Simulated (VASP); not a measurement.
BaTiO3, 5 atoms in the cell. It takes space group P4mm (No. 99, tetragonal). Conventional cell: a = 4.000 Å, b = 4.000 Å, c = 4.018 Å, α = 90.00°, β = 90.00°, γ = 90.00°. Within 3.7 Å of Ba (site symmetry 4mm) lie 12 O at 2.79 to 2.88 Å and 8 Ti at 3.45 to 3.49 Å. Within 2.5 Å of Ti (site symmetry 4mm) lie 6 O at 1.89 to 2.13 Å. O (site symmetry 4mm) has 2 Ti at 1.89 to 2.13 Å within 2.5 Å. Within 2.9 Å of O (site symmetry 2mm) lie 2 Ti at 2.00 Å and 4 Ba at 2.79 to 2.88 Å and 8 O at 2.83 to 2.84 Å. 

```yaml
Program: VASP 6.6.1
Task: single point
Functional: PBE
Potentials_or_basis: VASP PAW PBE potentials, release 64 (Ba_sv, Ti_sv, O)
Cutoff: 520 eV
k_mesh: 4 × 4 × 4
Occupations: gaussian, width 0.01 eV
Spin: no spin polarisation
Dipole_correction: no
k_mesh_for_the_DOS: 6 × 6 × 6
Occupations_for_the_DOS: tetrahedron
Further_INCAR_settings: ALGO = Normal; EDIFF = 1e-06
```

Potentials or basis: VASP PAW PBE potentials, release 64 (Ba_sv, Ti_sv, O).

Command:

```console
$ cat potpaw_PBE.64/Ba_sv/POTCAR potpaw_PBE.64/Ti_sv/POTCAR potpaw_PBE.64/O/POTCAR > POTCAR
$ cp INCAR.step1 INCAR
$ cp KPOINTS.step1 KPOINTS
$ mpirun -np 1 vasp_std > vasp.out
$ cp INCAR.step2 INCAR
$ cp KPOINTS.step2 KPOINTS
$ mpirun -np 1 vasp_std > vasp.out
```

Hardware: 1 thread of Intel Xeon 8481C, with other jobs on the host.

Question: Estimate the wall time of this run.

Answer: Run time: 91 s on 1 thread of Intel Xeon 8481C (shared host), peak memory 0.2 GiB. Counts: k points 40.
